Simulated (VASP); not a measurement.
# O (P6_3/mmc) in VASP: single point with PBEsol

Aim: the single point of O with PBEsol.

Everything below comes from runs of VASP 6.6.1. Logs are shortened: lines on timing, memory, paths and dates and some standing lists are left out, and cuts for length are marked.

### Step 1. The cell of the first run

The structure is hexagonal, space group P6_3/mmc (No. 194). Conventional cell: a = 2.561 Å, b = 2.561 Å, c = 6.444 Å, α = 90.00°, β = 90.00°, γ = 120.00°. O (site symmetry 3m) has 1 O at 1.15 Å within 1.5 Å.

### Step 2. Single point, PBEsol (zz strain of -2 %)

INCAR reads:

```
SYSTEM = O
  PREC = Accurate
  ENCUT = 600
  EDIFF = 1E-6
  ISMEAR = -1
  SIGMA = 0.03
  LREAL = .FALSE.
  LASPH = .TRUE.
  NELM = 120
  ALGO = Normal
  ISIF = 2
  LWAVE = .FALSE.
  LCHARG = .TRUE.
  GGA = PS
  LELF = .TRUE.
  LVHAR = .TRUE.
  NBANDS = 20
  GGA_COMPAT = .FALSE.
```

KPOINTS reads:

```
regular mesh
0
G
  13 13 5
  0 0 0
```

POSCAR reads:

```
O
1.0
    2.5609995414      0.0000000000      0.0000000000
   -1.2804997707      2.2178906619      0.0000000000
    0.0000000000      0.0000000000      6.4435000000
O
4
Direct
    0.3333333333      0.6666666667      0.1610000000
    0.6666666667      0.3333333333      0.6610000000
    0.3333333333      0.6666666667      0.3390000000
    0.6666666667      0.3333333333      0.8390000000
```

Potentials or basis: VASP PAW PBE potentials, release 64 (O).

The run is started by

```bash
cat potpaw_PBE.64/O/POTCAR > POTCAR
mpirun -np 1 vasp_std > vasp.out
```

OUTCAR:

```text
SYSTEM = O
   PREC = Accurate
   ENCUT = 600
   EDIFF = 1E-6
   ISMEAR = -1
   LREAL = .FALSE.
   LASPH = .TRUE.
   NELM = 120
   ISIF = 2
   GGA = PS

 ion  position               nearest neighbor table
   1  0.333  0.667  0.161-   3 1.15
   2  0.667  0.333  0.661-   4 1.15
   3  0.333  0.667  0.339-   1 1.15
   4  0.667  0.333  0.839-   2 1.15

  LATTYP: Found a hexagonal cell.
 ALAT       =     2.5609995414
 C/A-ratio  =     2.5160098219

  Lattice vectors:

 A1 = (   2.5609995414,   0.0000000000,   0.0000000000)
 A2 = (  -1.2804997707,   2.2178906619,   0.0000000000)
 A3 = (   0.0000000000,   0.0000000000,   6.4435000000)

Analysis of symmetry for initial positions (statically):
=====================================================================
 Subroutine PRICEL returns:
 Original cell was already a primitive cell.

 Routine SETGRP: Setting up the symmetry group for a
 hexagonal supercell.

 Subroutine GETGRP returns: Found 24 space group operations
 (whereof 12 operations were pure point group operations)
 out of a pool of 24 trial point group operations.

The static configuration has the point symmetry D_3d.
 The point group associated with its full space group is D_6h.

Analysis of symmetry for dynamics (positions and initial velocities):
=====================================================================
 Subroutine PRICEL returns:
 Original cell was already a primitive cell.

 Routine SETGRP: Setting up the symmetry group for a
 hexagonal supercell.

 Subroutine GETGRP returns: Found 24 space group operations
 (whereof 12 operations were pure point group operations)
 out of a pool of 24 trial point group operations.

The dynamic configuration has the point symmetry D_3d.
 The point group associated with its full space group is D_6h.

 Subroutine INISYM returns: Found 24 space group operations
 (whereof 12 operations are pure point group operations),
 and found     1 'primitive' translations

----------------------------------------------------------------------------------------

                                     Primitive cell

  volume of cell :      36.5992

  direct lattice vectors                    reciprocal lattice vectors
     2.560999541  0.000000000  0.000000000     0.390472542  0.225439427  0.000000000
    -1.280499771  2.217890662  0.000000000     0.000000000  0.450878854  0.000000000
     0.000000000  0.000000000  6.443500000     0.000000000  0.000000000  0.155195158

  length of vectors
     2.560999541  2.560999541  6.443500000     0.450878854  0.450878854  0.155195158

  position of ions in fractional coordinates (direct lattice)
     0.333333333  0.666666667  0.161000000
     0.666666667  0.333333333  0.661000000
     0.333333333  0.666666667  0.339000000
     0.666666667  0.333333333  0.839000000

  ion indices of the primitive-cell ions
   primitive index   ion index
                 1           1
                 2           2
                 3           3
                 4           4

----------------------------------------------------------------------------------------

 KPOINTS: regular mesh

Automatic generation of k-mesh.
 Grid dimensions read from file:
 generate k-points for:   13   13    5

 Generating k-lattice:

  Cartesian coordinates                     Fractional coordinates (reciprocal lattice)
     0.030036349  0.017341494  0.000000000     0.076923077 -0.000000000  0.000000000
     0.000000000  0.034682989  0.000000000     0.000000000  0.076923077  0.000000000
     0.000000000  0.000000000  0.031039032     0.000000000  0.000000000  0.200000000

  Length of vectors
     0.034682989  0.034682989  0.031039032

  Shift w.r.t. Gamma in fractional coordinates (k-lattice)
     0.000000000  0.000000000  0.000000000

 Subroutine IBZKPT returns following result:
 ===========================================

 Found     63 irreducible k-points:

 Following reciprocal coordinates:
            Coordinates               Weight
  0.000000  0.000000  0.000000      1.000000
  0.076923  0.000000  0.000000      6.000000
  0.153846 -0.000000  0.000000      6.000000
  0.230769 -0.000000  0.000000      6.000000
  0.307692 -0.000000  0.000000      6.000000
  0.384615 -0.000000  0.000000      6.000000
[... 16 lines left out ...]
  0.076923  0.000000  0.200000     12.000000
  0.153846 -0.000000  0.200000     12.000000
 [... further k-points ...]
   k-points           NKPTS =     63   k-points in BZ     NKDIM =     63   number of bands    NBANDS=     20
   number of dos      NEDOS =    301   number of ions     NIONS =      4
   total plane-waves  NPLWV =  21600
   dimension x,y,z NGX =    20 NGY =   20 NGZ =   54
   dimension x,y,z NGXF=    40 NGYF=   40 NGZF=  108
   ions per type =               4
   NGX,Y,Z   is equivalent  to a cutoff of  12.98, 12.98, 13.93 a.u.
   NGXF,Y,Z  is equivalent  to a cutoff of  25.97, 25.97, 27.86 a.u.
 SYSTEM =  O
   PREC   = accura    normal or accurate (medium, high low for compatibility)
   ISTART =      0    job   : 0-new  1-cont  2-samecut
   ICHARG =      2    charge: 1-file 2-atom 10-const
   ISPIN  =      1    spin polarized calculation?
   LNONCOLLINEAR =      F non collinear calculations
   LSORBIT =      F    spin-orbit coupling
   LASPH  =      T    aspherical Exc in radial PAW
   ENCUT  =  600.0 eV  44.10 Ry    6.64 a.u.   5.11  5.11 12.87*2*pi/ulx,y,z
   NELM   =    120;   NELMIN=  2; NELMDL= -5     # of ELM steps
   EDIFF  = 0.1E-05   stopping-criterion for ELM
   LREAL  =      F    real-space projection
   EDIFFG = 0.1E-04   stopping-criterion for IOM
   NSW    =      0    number of steps for IOM
   IBRION =     -1    ionic relax: 0-MD 1-quasi-New 2-CG
   NFREE  =      0    steps in history (QN), initial steepest desc. (CG)
   ISIF   =      2    stress and relaxation
   ISYM   =      2    0-nonsym 1-usesym 2-fastsym
   POTIM  = 0.5000    time-step for ionic-motion
   TEBEG  =    0.0;   TEEND  =   0.0 temperature during run
   PSTRESS=    0.0 pullay stress
   NELECT =      24.0000    total number of electrons
   NUPDOWN=      -1.0000    fix difference up-down
   EMIN   =  10.00;   EMAX   =-10.00  energy-range for DOS
   EFERMI =   0.00;   METHOD = LEGACY
   ISMEAR =    -1;   SIGMA  =   0.03  broadening in eV -4-tet -1-fermi 0-gaus
   EFERMI_NEDOS =   21; number of points for ismear=-14 and -15
   IALGO  =     38    algorithm
   IMIX   =      4    mixing-type and parameters
     AMIX     =   0.40;   BMIX     =  1.00
     AMIX_MAG =   1.60;   BMIX_MAG =  1.00
  volume/ion in A,a.u.               =       9.15        61.75
  Fermi-wavevector in a.u.,A,eV,Ry     =   1.422290  2.687738 27.523337  2.022908
  Thomas-Fermi vector in A             =   2.543009
   LORBIT       =      0    0 simple, 1 ext, 2 COOP (PROOUT), +10 PAW based schemes
   GGA     = PS    functional components
   LHFCALC =     F    Hartree Fock is set to
   AEXX    =    0.0000 exact exchange contribution
   IVDW    =     0    specifies the selected vdW correction
   LEPSILON=     F    determine dielectric tensor
   LRPA    =     F    only Hartree local field effects (RPA)
 non-spin polarized calculation
  energy-cutoff  :      600.00
  volume of cell :       36.60
 maximum number of plane-waves:      1237
   NGX = 11   NGY = 11   NGZ = 25

 number of electron      23.9999994 magnetization

 Free energy of the ion-electron system (eV)
  ---------------------------------------------------
  ext. energy  EPLUGINS =         0.00000000
  ---------------------------------------------------
  free energy    TOTEN  =       -19.57647384 eV

  energy without entropy =      -19.56873727  energy(sigma->0) =      -19.57260555

 E-fermi :   2.6837     XC(G=0): -10.9427

 val. band max:        2.6788573803   @ k =   0.3077   0.1538   0.2000
 cond. band min:       2.6916229769   @ k =   0.3846   0.1538   0.4000
 fundamental gap:      0.0127655965
 Fermi energy:         2.6837034182

 k-point     1 :       0.0000    0.0000    0.0000
  band No.  band energies     occupation
      1     -27.1092      2.00000
      2     -26.9670      2.00000
      3     -13.4117      2.00000
      4     -11.2787      2.00000
      5      -7.8888      2.00000
      6      -4.6387      2.00000
[... 12 lines left out ...]
     19      18.2225      0.00000
     20      18.7600      0.00000

 k-point     2 :       0.0769    0.0000    0.0000
  band No.  band energies     occupation
      1     -27.0676      2.00000
      2     -26.9291      2.00000
      3     -13.3292      2.00000
      4     -11.2371      2.00000
      5      -7.8607      2.00000
      6      -4.7861      2.00000
[... 12 lines left out ...]
     19      18.3230      0.00000
     20      18.7758      0.00000

 k-point     3 :       0.1538   -0.0000    0.0000
  band No.  band energies     occupation
      1     -26.9505      2.00000
      2     -26.8228      2.00000
      3     -13.0901      2.00000
      4     -11.1228      2.00000
      5      -7.7947      2.00000
      6      -5.2764      2.00000
[... 12 lines left out ...]
     19      18.5829      0.00000
     20      18.8333      0.00000

 k-point     4 :       0.2308   -0.0000    0.0000
  band No.  band energies     occupation
      1     -26.7799      2.00000
      2     -26.6695      2.00000
      3     -12.7209      2.00000
      4     -10.9680      2.00000
      5      -7.7461      2.00000
      6      -5.9951      2.00000
[... 429 lines left out ...]
 k-point    23 :       0.0769    0.0000    0.2000
  band No.  band energies     occupation
      1     -27.0545      2.00000
      2     -26.9426      2.00000
      3     -13.1896      2.00000
      4     -11.5575      2.00000
      5      -7.4511      2.00000
      6      -5.0023      2.00000
[... 12 lines left out ...]
     19      18.2220      0.00000
     20      18.3217      0.00000

 k-point    24 :       0.1538   -0.0000    0.2000
  band No.  band energies     occupation
      1     -26.9385      2.00000
      2     -26.8353      2.00000
      3     -12.9576      2.00000
      4     -11.4191      2.00000
      5      -7.4210      2.00000
      6      -5.3843      2.00000
[... 12 lines left out ...]
     19      18.4436      0.00000
     20      18.5104      0.00000

 [... further k-points ...]

------------------------ aborting loop because EDIFF is reached ----------------------------------------

  FORCE on cell =-STRESS in cart. coord.  units (eV):
  Direction    XX          YY          ZZ          XY          YZ          ZX
  --------------------------------------------------------------------------------------
  -------------------------------------------------------------------------------------
  Total       -1.2296245     -1.2296245     21.0403415      0.0000000      0.0000000      0.0000000
  in kB      -53.8284188    -53.8284188    921.0684391      0.0000000      0.0000000      0.0000000
  external PRESSURE =     271.1372005 kB  Pullay stress =       0.0000000 kB

 VOLUME and BASIS-vectors are now :
 -----------------------------------------------------------------------------
  energy-cutoff  :      600.00
  volume of cell :       36.60
      direct lattice vectors                 reciprocal lattice vectors
     2.560999541  0.000000000  0.000000000     0.390472542  0.225439427  0.000000000
    -1.280499771  2.217890662  0.000000000     0.000000000  0.450878854  0.000000000
     0.000000000  0.000000000  6.443500000     0.000000000  0.000000000  0.155195158

 POSITION                                       TOTAL-FORCE (eV/Angst)
 -----------------------------------------------------------------------------------
     -0.00000      1.47859      1.03740        -0.000000      0.000000     -7.344056
      1.28050      0.73930      4.25915         0.000000      0.000000     -7.344056
     -0.00000      1.47859      2.18435        -0.000000      0.000000      7.344056
      1.28050      0.73930      5.40610        -0.000000      0.000000      7.344056
 -----------------------------------------------------------------------------------
    total drift:                               -0.000000      0.000000      0.000000

  FREE ENERGIE OF THE ION-ELECTRON SYSTEM (eV)
  ---------------------------------------------------
  free  energy   TOTEN  =       -19.5764738398 eV

  energy  without entropy=      -19.5687372684  energy(sigma->0) =      -19.57260555
```

Wall time 42 s (1 thread of Intel Xeon 8481C, shared host); peak memory 0.17 GiB.

What came out:

```yaml
Free_energy: -19.5765 eV
Pressure: 27.1 GPa
Largest_force: 7.344 eV/Å
Band_gap_on_the_k_mesh: zero (bands 12 and 13 overlap by 1.97 eV)
```

Forces on the atoms (eV/Å):
```
O    0.000  0.000 -7.344
O    0.000  0.000 -7.344
O    0.000  0.000  7.344
O    0.000  0.000  7.344
```

Caveat: the cell differs from its parent crystal (zz strain of -2 %); the standard files for N, O and F lose accuracy on very short bonds; spin is off for a triplet molecule; the stress differs along the axes, from -5 to 92 GPa; this functional lacks dispersion, which holds the molecules together, so the pressure and a relaxed volume are unreliable; the PAW data sets were made with another functional, which shifts forces and pressure a little.
